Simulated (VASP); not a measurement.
A run of VASP 6.6.1 is set up as follows.

INCAR

```
SYSTEM = Pb
ALGO = Normal
EDIFF = 1E-8
ENCUT = 600
GGA = PS
IBRION = 6
ISIF = 3
ISMEAR = -1
LASPH = .True.
LCHARG = .True.
LREAL = .False.
LWAVE = .False.
NBANDS = 13
NELM = 100
NFREE = 2
NSW = 1
POTIM = 0.015
PREC = Accurate
SIGMA = 0.1
```

KPOINTS

```
k-points
0
Gamma
  20 20 20
  0 0 0
```

The input POSCAR:

```
Pb
1.0
    0.0000000000      2.4508916363      2.4508916363
    2.4508916363      0.0000000000      2.4508916363
    2.4508916363      2.4508916363      0.0000000000
Pb
1
Direct
    0.0000000000      0.0000000000      0.0000000000
```

Potentials or basis: VASP PAW PBE potentials, release 64 (Pb_d).

Launch:

```bash
$ cat potpaw_PBE.64/Pb_d/POTCAR > POTCAR
$ mpirun -np 1 vasp_std > vasp.out
```

Problem. What does it give for the elastic constants C11, C12, C44?

Solution. 60, 49, 21 GPa.

Problem. What does it give for the Voigt bulk modulus?

Solution. 52 GPa.

Elastic tensor in Voigt notation (GPa, in the Cartesian axes of the cell as first typed):
```
60 49 49  0  0  0
49 60 49  0  0  0
49 49 60  0  0  0
 0  0  0 21  0  0
 0  0  0  0 21  0
 0  0  0  0  0 21
```

Note on the elastic constants: the cell is under a pressure of 0.99 GPa, the mean of the first three numbers on OUTCAR's first "in kB" line. With IBRION = 6, VASP's tables follow a convention in which the nine constants of the upper-left block (C11, C12, …, C33) lack the cell's pressure, while stability, moduli and sound speeds follow from the slopes of stress against strain, which include it. So 0.99 GPa was added to those nine, and the others, such as C44, are unchanged. That makes C11 60 GPa in place of 59, and the Voigt bulk modulus 52 GPa in place of 51.

Caveat: the PAW data sets were made with another functional, which shifts forces and pressure a little.

The PBEsol elastic-constant run behind this took 95 min of wall time on one MPI rank of virtual AMD Turin. The host was shared with other jobs, which can slow a run.
